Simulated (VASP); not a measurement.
# ZrS2 in VASP: notebook

The runs below take ZrS2 through single point, with PBEsol, r2SCAN.

Everything below comes from runs of VASP 6.6.1. Logs are shortened: lines on timing, memory, paths and dates and some standing lists are left out, and cuts for length are marked.

### 1 The cell of the first run

The cell holds a slab with vacuum, 3 atoms: a = 3.633 Å, b = 3.633 Å, c = 18.000 Å, α = 90.00°, β = 90.00°, γ = 120.00°.

### 2 Single point, PBEsol

INCAR reads:

```
SYSTEM = ZrS2
PREC     = Accurate       ! precision mode
ENCUT    = 400            ! plane-wave cutoff, eV
EDIFF    = 1E-6           ! SCF threshold, eV
ISMEAR   = -1             ! smearing method
SIGMA    = 0.05           ! smearing width, eV
LREAL    = .False.        ! projectors in reciprocal space
LASPH    = .True.         ! aspherical terms in the spheres
NELM     = 120            ! most SCF steps
ALGO     = Normal         ! electronic algorithm
ISIF     = 2              ! what is computed and relaxed
LWAVE    = .False.        ! write WAVECAR
LCHARG   = .True.         ! write CHGCAR
GGA      = PS             ! functional
LELF     = .True.         ! ELF
LVHAR    = .True.       
NBANDS   = 19             ! bands
GGA_COMPAT= .False.      
NELMDL   = -8
```

KPOINTS reads:

```
Automatic mesh
0
Gamma
  9 9 1
  0 0 0
```

POSCAR reads:

```
ZrS2
1.0
    3.6327540000      0.0000000000      0.0000000000
   -1.8163770000      3.1460570000      0.0000000000
    0.0000000000      0.0000000000     18.0000000000
Zr S
1 2
Direct
    0.0000000000      0.0000000000      0.5000000000
    0.3333330000      0.6666670000      0.5804530000
    0.6666670000      0.3333330000      0.4195470000
```

Potentials or basis: VASP PAW PBE potentials, release 64 (Zr_sv, S).

The run is started by

```sh
$ cat potpaw_PBE.64/Zr_sv/POTCAR potpaw_PBE.64/S/POTCAR > POTCAR
$ mpirun -np 1 vasp_std > vasp.out
```

OUTCAR:

```text
SYSTEM = ZrS2
   PREC = Accurate
   ENCUT = 400
   EDIFF = 1E-6
   ISMEAR = -1
   LREAL = .False.
   LASPH = .True.
   NELM = 120
   ISIF = 2
   GGA = PS
   NELMDL = -8

 ion  position               nearest neighbor table
   1  0.000  0.000  0.500-   2 2.55   3 2.55   2 2.55   3 2.55   3 2.55   2 2.55
   2  0.333  0.667  0.580-   1 2.55   1 2.55   1 2.55
   3  0.667  0.333  0.420-   1 2.55   1 2.55   1 2.55

  LATTYP: Found a hexagonal cell.
 ALAT       =     3.6327540000
 C/A-ratio  =     4.9549184998

  Lattice vectors:

 A1 = (   3.6327540000,   0.0000000000,   0.0000000000)
 A2 = (  -1.8163770000,   3.1460570000,   0.0000000000)
 A3 = (   0.0000000000,   0.0000000000,  18.0000000000)

Analysis of symmetry for initial positions (statically):
=====================================================================
 Subroutine PRICEL returns:
 Original cell was already a primitive cell.

 Routine SETGRP: Setting up the symmetry group for a
 hexagonal supercell.

 Subroutine GETGRP returns: Found 12 space group operations
 (whereof 12 operations were pure point group operations)
 out of a pool of 24 trial point group operations.

The static configuration has the point symmetry D_3d.

Analysis of symmetry for dynamics (positions and initial velocities):
=====================================================================
 Subroutine PRICEL returns:
 Original cell was already a primitive cell.

 Routine SETGRP: Setting up the symmetry group for a
 hexagonal supercell.

 Subroutine GETGRP returns: Found 12 space group operations
 (whereof 12 operations were pure point group operations)
 out of a pool of 24 trial point group operations.

The dynamic configuration has the point symmetry D_3d.

 Subroutine INISYM returns: Found 12 space group operations
 (whereof 12 operations are pure point group operations),
 and found     1 'primitive' translations

----------------------------------------------------------------------------------------

                                     Primitive cell

  volume of cell :     205.7193

  direct lattice vectors                    reciprocal lattice vectors
     3.632754000  0.000000000  0.000000000     0.275273250  0.158929098  0.000000000
    -1.816377000  3.146057000  0.000000000     0.000000000  0.317858195  0.000000000
     0.000000000  0.000000000 18.000000000     0.000000000  0.000000000  0.055555556

  length of vectors
     3.632754000  3.632753784 18.000000000     0.317858176  0.317858195  0.055555556

  position of ions in fractional coordinates (direct lattice)
     0.000000000  0.000000000  0.500000000
     0.333333000  0.666667000  0.580453000
     0.666667000  0.333333000  0.419547000

  ion indices of the primitive-cell ions
   primitive index   ion index
                 1           1
                 2           2
                 3           3

----------------------------------------------------------------------------------------

 KPOINTS: Automatic mesh

Automatic generation of k-mesh.
 Grid dimensions read from file:
 generate k-points for:    9    9    1

 Generating k-lattice:

  Cartesian coordinates                     Fractional coordinates (reciprocal lattice)
     0.030585917  0.017658789  0.000000000     0.111111111  0.000000000  0.000000000
     0.000000000  0.035317577  0.000000000     0.000000000  0.111111111  0.000000000
     0.000000000  0.000000000  0.055555556     0.000000000  0.000000000  1.000000000

  Length of vectors
     0.035317575  0.035317577  0.055555556

  Shift w.r.t. Gamma in fractional coordinates (k-lattice)
     0.000000000  0.000000000  0.000000000

 Subroutine IBZKPT returns following result:
 ===========================================

 Found     12 irreducible k-points:

 Following reciprocal coordinates:
            Coordinates               Weight
  0.000000  0.000000  0.000000      1.000000
  0.111111  0.000000  0.000000      6.000000
  0.222222  0.000000  0.000000      6.000000
  0.333333  0.000000  0.000000      6.000000
  0.444444  0.000000  0.000000      6.000000
  0.111111  0.111111  0.000000      6.000000
  0.222222  0.111111  0.000000     12.000000
  0.333333  0.111111  0.000000     12.000000
  0.444444  0.111111  0.000000      6.000000
  0.222222  0.222222  0.000000      6.000000
  0.333333  0.222222  0.000000     12.000000
  0.333333  0.333333  0.000000      2.000000
   k-points           NKPTS =     12   k-points in BZ     NKDIM =     12   number of bands    NBANDS=     19
   number of dos      NEDOS =    301   number of ions     NIONS =      3
   total plane-waves  NPLWV =  69120
   dimension x,y,z NGX =    24 NGY =   24 NGZ =  120
   dimension x,y,z NGXF=    48 NGYF=   48 NGZF=  240
   ions per type =               1   2
   NGX,Y,Z   is equivalent  to a cutoff of  10.98, 10.98, 11.08 a.u.
   NGXF,Y,Z  is equivalent  to a cutoff of  21.97, 21.97, 22.17 a.u.
 SYSTEM =  ZrS2
   PREC   = accura    normal or accurate (medium, high low for compatibility)
   ISTART =      0    job   : 0-new  1-cont  2-samecut
   ICHARG =      2    charge: 1-file 2-atom 10-const
   ISPIN  =      1    spin polarized calculation?
   LNONCOLLINEAR =      F non collinear calculations
   LSORBIT =      F    spin-orbit coupling
   LASPH  =      T    aspherical Exc in radial PAW
   ENCUT  =  400.0 eV  29.40 Ry    5.42 a.u.   5.92  5.92 29.35*2*pi/ulx,y,z
   NELM   =    120;   NELMIN=  2; NELMDL= -8     # of ELM steps
   EDIFF  = 0.1E-05   stopping-criterion for ELM
   LREAL  =      F    real-space projection
   EDIFFG = 0.1E-04   stopping-criterion for IOM
   NSW    =      0    number of steps for IOM
   IBRION =     -1    ionic relax: 0-MD 1-quasi-New 2-CG
   NFREE  =      0    steps in history (QN), initial steepest desc. (CG)
   ISIF   =      2    stress and relaxation
   ISYM   =      2    0-nonsym 1-usesym 2-fastsym
   POTIM  = 0.5000    time-step for ionic-motion
   TEBEG  =    0.0;   TEEND  =   0.0 temperature during run
   PSTRESS=    0.0 pullay stress
   NELECT =      24.0000    total number of electrons
   NUPDOWN=      -1.0000    fix difference up-down
   EMIN   =  10.00;   EMAX   =-10.00  energy-range for DOS
   EFERMI =   0.00;   METHOD = LEGACY
   ISMEAR =    -1;   SIGMA  =   0.05  broadening in eV -4-tet -1-fermi 0-gaus
   EFERMI_NEDOS =   21; number of points for ismear=-14 and -15
   IALGO  =     38    algorithm
   IMIX   =      4    mixing-type and parameters
     AMIX     =   0.40;   BMIX     =  1.00
     AMIX_MAG =   1.60;   BMIX_MAG =  1.00
  volume/ion in A,a.u.               =      68.57       462.75
  Fermi-wavevector in a.u.,A,eV,Ry     =   0.799933  1.511654  8.706268  0.639893
  Thomas-Fermi vector in A             =   1.907132
   LORBIT       =      0    0 simple, 1 ext, 2 COOP (PROOUT), +10 PAW based schemes
   GGA     = PS    functional components
   LHFCALC =     F    Hartree Fock is set to
   AEXX    =    0.0000 exact exchange contribution
   IVDW    =     0    specifies the selected vdW correction
   LEPSILON=     F    determine dielectric tensor
   LRPA    =     F    only Hartree local field effects (RPA)
 non-spin polarized calculation
  energy-cutoff  :      400.00
  volume of cell :      205.72
 maximum number of plane-waves:      3766
 NGX is ok and might be reduce to    24
   NGX = 11   NGY = 11   NGZ = 59

 number of electron      24.0000004 magnetization

 Free energy of the ion-electron system (eV)
  ---------------------------------------------------
  ext. energy  EPLUGINS =         0.00000000
  ---------------------------------------------------
  free energy    TOTEN  =       -22.51785334 eV

  energy without entropy =      -22.51785072  energy(sigma->0) =      -22.51785203

 E-fermi :  -2.2816     XC(G=0):  -3.6779

 val. band max:       -2.7817508476   @ k =   0.0000   0.0000   0.0000
 cond. band min:      -1.7246355452   @ k =   0.4444   0.0000   0.0000
 fundamental gap:      1.0571153024
 Fermi energy:        -2.2815810190

 k-point     1 :       0.0000    0.0000    0.0000
  band No.  band energies     occupation
      1     -51.4792      2.00000
      2     -29.6001      2.00000
      3     -29.4280      2.00000
      4     -29.4280      2.00000
      5     -15.2927      2.00000
      6     -14.0842      2.00000
[... 11 lines left out ...]
     18       2.7684      0.00000
     19       3.2289      0.00000

 k-point     2 :       0.1111    0.0000    0.0000
  band No.  band energies     occupation
      1     -51.4766      2.00000
      2     -29.5923      2.00000
      3     -29.4638      2.00000
      4     -29.4356      2.00000
      5     -15.1604      2.00000
      6     -14.1037      2.00000
[... 11 lines left out ...]
     18       3.1199      0.00000
     19       3.5682      0.00000

 k-point     3 :       0.2222    0.0000    0.0000
  band No.  band energies     occupation
      1     -51.4700      2.00000
      2     -29.5739      2.00000
      3     -29.5519      2.00000
      4     -29.4548      2.00000
      5     -14.8181      2.00000
      6     -14.1446      2.00000
[... 11 lines left out ...]
     18       3.8290      0.00000
     19       4.1923      0.00000

 k-point     4 :       0.3333    0.0000    0.0000
  band No.  band energies     occupation
      1     -51.4625      2.00000
      2     -29.6534      2.00000
      3     -29.5492      2.00000
      4     -29.4766      2.00000
      5     -14.4816      2.00000
      6     -14.0996      2.00000
[... 143 lines left out ...]
     18       5.1053      0.00000
     19       5.2185      0.00000

 k-point    11 :       0.3333    0.2222    0.0000
  band No.  band energies     occupation
      1     -51.4554      2.00000
      2     -29.6781      2.00000
      3     -29.5659      2.00000
      4     -29.5282      2.00000
      5     -14.2026      2.00000
      6     -13.9871      2.00000
[... 11 lines left out ...]
     18       5.1375      0.00000
     19       5.5844      0.00000

 k-point    12 :       0.3333    0.3333    0.0000
  band No.  band energies     occupation
      1     -51.4541      2.00000
      2     -29.6325      2.00000
      3     -29.6325      2.00000
      4     -29.5248      2.00000
      5     -14.0587      2.00000
      6     -14.0587      2.00000
[... 11 lines left out ...]
     18       5.8652      0.00000
     19       6.2862      0.00000

------------------------ aborting loop because EDIFF is reached ----------------------------------------

  FORCE on cell =-STRESS in cart. coord.  units (eV):
  Direction    XX          YY          ZZ          XY          YZ          ZX
  --------------------------------------------------------------------------------------
  -------------------------------------------------------------------------------------
  Total        0.0202132      0.0202132      0.0093857     -0.0000000     -0.0000000     -0.0000000
  in kB        0.1574242      0.1574242      0.0730973     -0.0000000     -0.0000000     -0.0000000
  external PRESSURE =       0.1293152 kB  Pullay stress =       0.0000000 kB

 VOLUME and BASIS-vectors are now :
 -----------------------------------------------------------------------------
  energy-cutoff  :      400.00
  volume of cell :      205.72
      direct lattice vectors                 reciprocal lattice vectors
     3.632754000  0.000000000  0.000000000     0.275273250  0.158929098  0.000000000
    -1.816377000  3.146057000  0.000000000     0.000000000  0.317858195  0.000000000
     0.000000000  0.000000000 18.000000000     0.000000000  0.000000000  0.055555556

 POSITION                                       TOTAL-FORCE (eV/Angst)
 -----------------------------------------------------------------------------------
      0.00000      0.00000      9.00000         0.000000      0.000000      0.000000
     -0.00000      2.09737     10.44815         0.000000      0.000000      0.017971
      1.81638      1.04868      7.55185        -0.000000      0.000000     -0.017971
 -----------------------------------------------------------------------------------
    total drift:                                0.000000      0.000000      0.000000

  FREE ENERGIE OF THE ION-ELECTRON SYSTEM (eV)
  ---------------------------------------------------
  free  energy   TOTEN  =       -22.5178533378 eV

  energy  without entropy=      -22.5178507246  energy(sigma->0) =      -22.51785203
```

It took 30 s on 1 thread of Intel Xeon 8481C, shared host; peak memory 0.24 GiB.

Results:

```
Free energy            : -22.5179 eV
Largest force          : 0.018 eV/Å
Band gap on the k mesh : 1.06 eV (least direct gap 1.63 eV)
```

Forces on the atoms (eV/Å):
```
Zr   0.000  0.000  0.000
S    0.000  0.000  0.018
S    0.000  0.000 -0.018
```

Caveat: there is no dipole correction, which matters where the two faces differ; the PAW data sets were made with another functional, which shifts forces and pressure a little.

### 3 Single point, r2SCAN

POSCAR is that of step 2.

INCAR.step1 reads:

```
PREC = Accurate ; ENCUT = 440
ISMEAR = -1 ; SIGMA = 0.05
LREAL = F ; LASPH = T
NELM = 120 ; NBANDS = 19
GGA = PE ; ALGO = Normal
EDIFF = 1E-5 ; LWAVE = T
LCHARG = F ; GGA_COMPAT = F
NELMDL = -8
```

INCAR.step2 reads:

```
PREC = Accurate ; ENCUT = 440
EDIFF = 1E-6 ; ISMEAR = -1
SIGMA = 0.05 ; LREAL = F
LASPH = T ; NELM = 120
ALGO = Normal ; ISIF = 2
LWAVE = F ; LCHARG = F
METAGGA = R2SCAN ; LMIXTAU = T
NBANDS = 19 ; ISTART = 1
GGA_COMPAT = F
```

KPOINTS reads:

```
regular mesh
0
Gamma
  9 9 1
```

Potentials or basis: VASP PAW PBE potentials, release 64 (Zr_sv, S).

The run is started by

```sh
$ cat potpaw_PBE.64/Zr_sv/POTCAR potpaw_PBE.64/S/POTCAR > POTCAR
$ cp INCAR.step1 INCAR
$ mpirun -np 1 vasp_std > vasp.out
$ cp INCAR.step2 INCAR
$ mpirun -np 1 vasp_std > vasp.out
```

OUTCAR:

```text
PREC = Accurate
   ENCUT = 440
   EDIFF = 1E-6
   ISMEAR = -1
   LREAL = F
   LASPH = T
   NELM = 120
   ISIF = 2
   METAGGA = R2SCAN
   ISTART = 1

 ion  position               nearest neighbor table
   1  0.000  0.000  0.500-   2 2.55   3 2.55   2 2.55   3 2.55   3 2.55   2 2.55
   2  0.333  0.667  0.580-   1 2.55   1 2.55   1 2.55
   3  0.667  0.333  0.420-   1 2.55   1 2.55   1 2.55

  LATTYP: Found a hexagonal cell.
 ALAT       =     3.6327540000
 C/A-ratio  =     4.9549184998

  Lattice vectors:

 A1 = (   3.6327540000,   0.0000000000,   0.0000000000)
 A2 = (  -1.8163770000,   3.1460570000,   0.0000000000)
 A3 = (   0.0000000000,   0.0000000000,  18.0000000000)

Analysis of symmetry for initial positions (statically):
=====================================================================
 Subroutine PRICEL returns:
 Original cell was already a primitive cell.

 Routine SETGRP: Setting up the symmetry group for a
 hexagonal supercell.

 Subroutine GETGRP returns: Found 12 space group operations
 (whereof 12 operations were pure point group operations)
 out of a pool of 24 trial point group operations.

The static configuration has the point symmetry D_3d.

Analysis of symmetry for dynamics (positions and initial velocities):
=====================================================================
 Subroutine PRICEL returns:
 Original cell was already a primitive cell.

 Routine SETGRP: Setting up the symmetry group for a
 hexagonal supercell.

 Subroutine GETGRP returns: Found 12 space group operations
 (whereof 12 operations were pure point group operations)
 out of a pool of 24 trial point group operations.

The dynamic configuration has the point symmetry D_3d.

 Subroutine INISYM returns: Found 12 space group operations
 (whereof 12 operations are pure point group operations),
 and found     1 'primitive' translations

[... 99 lines left out ...]
   EFERMI_NEDOS =   21; number of points for ismear=-14 and -15
   IALGO  =     38    algorithm
   IMIX   =      4    mixing-type and parameters
     AMIX     =   0.40;   BMIX     =  1.00
     AMIX_MAG =   1.60;   BMIX_MAG =  1.00
  volume/ion in A,a.u.               =      68.57       462.75
  Fermi-wavevector in a.u.,A,eV,Ry     =   0.799933  1.511654  8.706268  0.639893
  Thomas-Fermi vector in A             =   1.907132
   LORBIT       =      0    0 simple, 1 ext, 2 COOP (PROOUT), +10 PAW based schemes
   METAGGA = R2SCAN    functional components
   LHFCALC =     F    Hartree Fock is set to
   AEXX    =    0.0000 exact exchange contribution
   IVDW    =     0    specifies the selected vdW correction
   LEPSILON=     F    determine dielectric tensor
   LRPA    =     F    only Hartree local field effects (RPA)
 non-spin polarized calculation
  energy-cutoff  :      440.00
  volume of cell :      205.72
 maximum number of plane-waves:      4334
 NGX is ok and might be reduce to    28
   NGX = 13   NGY = 13   NGZ = 61

 number of electron      24.0000002 magnetization

 Free energy of the ion-electron system (eV)
  ---------------------------------------------------
  ext. energy  EPLUGINS =         0.00000000
  ---------------------------------------------------
  free energy    TOTEN  =       -44.08868781 eV

  energy without entropy =      -44.08868774  energy(sigma->0) =      -44.08868778

 E-fermi :  -2.3633     XC(G=0):  -3.6474

 val. band max:       -3.0640788068   @ k =   0.0000   0.0000   0.0000
 cond. band min:      -1.6062543958   @ k =   0.4444   0.0000   0.0000
 fundamental gap:      1.4578244110
 Fermi energy:        -2.3633296654

 k-point     1 :       0.0000    0.0000    0.0000
  band No.  band energies     occupation
      1     -53.5154      2.00000
      2     -30.8907      2.00000
      3     -30.7191      2.00000
      4     -30.7191      2.00000
      5     -16.1005      2.00000
      6     -14.8615      2.00000
[... 241 lines left out ...]
      6     -14.8543      2.00000
[... 11 lines left out ...]
     18       6.3335      0.00000
     19       6.7876      0.00000

------------------------ aborting loop because EDIFF is reached ----------------------------------------

  FORCE on cell =-STRESS in cart. coord.  units (eV):
  Direction    XX          YY          ZZ          XY          YZ          ZX
  --------------------------------------------------------------------------------------
  -------------------------------------------------------------------------------------
  Total        1.4743433      1.4743431      0.4983241      0.0000000      0.0000000     -0.0000000
  in kB       11.4824386     11.4824368      3.8810331      0.0000000      0.0000000     -0.0000000
  external PRESSURE =       8.9486362 kB  Pullay stress =       0.0000000 kB

 VOLUME and BASIS-vectors are now :
 -----------------------------------------------------------------------------
  energy-cutoff  :      440.00
  volume of cell :      205.72
      direct lattice vectors                 reciprocal lattice vectors
     3.632754000  0.000000000  0.000000000     0.275273250  0.158929098  0.000000000
    -1.816377000  3.146057000  0.000000000     0.000000000  0.317858195  0.000000000
     0.000000000  0.000000000 18.000000000     0.000000000  0.000000000  0.055555556

 POSITION                                       TOTAL-FORCE (eV/Angst)
 -----------------------------------------------------------------------------------
      0.00000      0.00000      9.00000         0.000000      0.000000      0.000000
     -0.00000      2.09737     10.44815        -0.000000      0.000000      0.179951
      1.81638      1.04868      7.55185         0.000000     -0.000000     -0.179951
 -----------------------------------------------------------------------------------
    total drift:                               -0.000000     -0.000000      0.000000

  FREE ENERGIE OF THE ION-ELECTRON SYSTEM (eV)
  ---------------------------------------------------
  free  energy   TOTEN  =       -44.0886878080 eV

  energy  without entropy=      -44.0886877443  energy(sigma->0) =      -44.08868778
```

It took 7.7 min on 1 thread of Intel Xeon 8481C, shared host; peak memory 0.34 GiB.

Results:

- Free energy: -44.0887 eV
- Largest force: 0.180 eV/Å
- Band gap on the k mesh: 1.46 eV (least direct gap 2.02 eV)

Forces in eV/Å, atoms in the order of the input:
```
Zr   0.000  0.000  0.000
S    0.000  0.000  0.180
S    0.000  0.000 -0.180
```

Levels at points of the mesh, in eV from the valence-band top:
```csv
k point,band 8,band 9,band 10,band 11,band 12,band 13,band 14,band 15,band 16,band 17
"(0.00, 0.00, 0.00)",-2.77,-2.77,-0.91,0.00,0.00,2.02,2.02,3.01,5.68,5.68
```

Caveat: there is no dipole correction, which matters where the two faces differ; the PAW data sets were made with another functional, which shifts forces and pressure a little.
